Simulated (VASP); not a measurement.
Write the native input for VASP 6.6.1 that does the following.

```
Task                   : single point
Functional             : PBE
Potentials or basis    : VASP PAW PBE potentials, release 64 (W_sv, C)
Cutoff                 : 600 eV
k mesh                 : 10 × 10 × 6
Occupations            : gaussian, width 0.019 eV
Spin                   : no spin polarisation
Dipole correction      : no
Further INCAR settings : ALGO = Normal; EDIFF = 1e-06; NBANDS = 16
```

The structure of WC lies in POSCAR:

```
WC
1.0
    1.6403461100     -2.1180379000      0.0000000000
    1.6403461100      2.1180379000      0.0000000000
    0.0000000000      0.0000000000      4.3094211000
W C
1 1
Direct
    0.5000000000      0.5000000000      0.5000000000
    0.0000000000      0.0000000000      0.0000000000
```

The input as run:

INCAR

```
PREC     = Accurate       # precision mode
ENCUT    = 600            # plane-wave cutoff, eV
EDIFF    = 1E-6           # SCF threshold, eV
ISMEAR   = 0              # smearing method
SIGMA    = 0.019000000000000003 # smearing width, eV
LREAL    = F              # projectors in reciprocal space
LASPH    = T              # aspherical terms in the spheres
NELM     = 120            # most SCF steps
ALGO     = Normal         # electronic algorithm
ISIF     = 2              # what is computed and relaxed
LWAVE    = F              # write WAVECAR
LCHARG   = T              # write CHGCAR
GGA      = PE             # functional
LELF     = T              # ELF
LVHAR    = T            
NBANDS   = 16             # bands
GGA_COMPAT= F
```

KPOINTS

```
regular mesh
0
Gamma
  10 10 6
```

Potentials or basis: VASP PAW PBE potentials, release 64 (W_sv, C).

Launch:

```bash
$ cat potpaw_PBE.64/W_sv/POTCAR potpaw_PBE.64/C/POTCAR > POTCAR
$ mpirun -np 1 vasp_std > vasp.out
```

Results of the run:

| Quantity | Value |
| --- | --- |
| Pressure | -31.9 GPa |
| Band gap on the k mesh | zero (bands 9 and 10 overlap by 4.08 eV) |

Caveat: the stress differs along the axes, from -59 to -2 GPa; spin-orbit coupling is left out, which moves the levels of the heavy elements.

Wall time 69 s on 1 thread of Intel Xeon 8481C, on a shared host, peak memory 0.21 GiB.
